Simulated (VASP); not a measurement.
Input of a VASP 6.6.1 run:

INCAR

```
SYSTEM = Li3Si2N3
ALGO     = Normal         ! electronic algorithm
EDIFF    = 1E-6           ! SCF threshold, eV
ENCUT    = 750            ! plane-wave cutoff, eV
GGA      = PE             ! functional
GGA_COMPAT= .FALSE.      
ISIF     = 2              ! what is computed and relaxed
ISMEAR   = 0              ! smearing method
LASPH    = .TRUE.         ! aspherical terms in the spheres
LCHARG   = .FALSE.        ! write CHGCAR
LREAL    = .FALSE.        ! projectors in reciprocal space
LWAVE    = .FALSE.        ! write WAVECAR
NBANDS   = 26             ! bands
NELM     = 120            ! most SCF steps
PREC     = Accurate       ! precision mode
SIGMA    = 0.2            ! smearing width, eV
```

The input KPOINTS:

```
k-points
0
G
  4 4 3
  0 0 0
```

The input POSCAR:

```
Li3Si2N3
1.0
    4.8902408138      0.0000000000      0.0000000000
   -2.4451204069      4.2350727754      0.0000000000
    0.0000000000      0.0000000000      4.8112888516
Li Si N
3 2 3
Direct
    0.5063276121      0.4936723879      0.4501161980
    0.5063276121      1.0126552242      0.4501161980
   -0.0126552242      0.4936723879      0.4501161980
    0.6666666667      0.3333333333      0.9108943943
    0.3333333333      0.6666666667      0.0022174273
    0.8341199566      0.1658800434      0.1420359281
    0.8341199566      0.6682399132      0.1420359281
    0.3317600868      0.1658800434      0.1420359281
```

Potentials or basis: VASP PAW PBE potentials, release 64 (Li_sv, Si, N).

Launch:

```sh
$ cat potpaw_PBE.64/Li_sv/POTCAR potpaw_PBE.64/Si/POTCAR potpaw_PBE.64/N/POTCAR > POTCAR
$ mpirun -np 1 vasp_std > vasp.out
```

(1) Estimate the pressure.

(2) Predict the band gap on the k mesh.

Answers

(1) -0.1 GPa.

(2) zero (bands 16 and 17 overlap by 0.92 eV).

Caveat: the k points lie up to 0.44 Å⁻¹ apart, too coarse for converged energies and pressures of a metal.

Timing: the PBE single point behind this (8 atoms in its input) needed 52 s (wall time) on one MPI rank of Intel Xeon 8481C. The host was shared with other jobs.
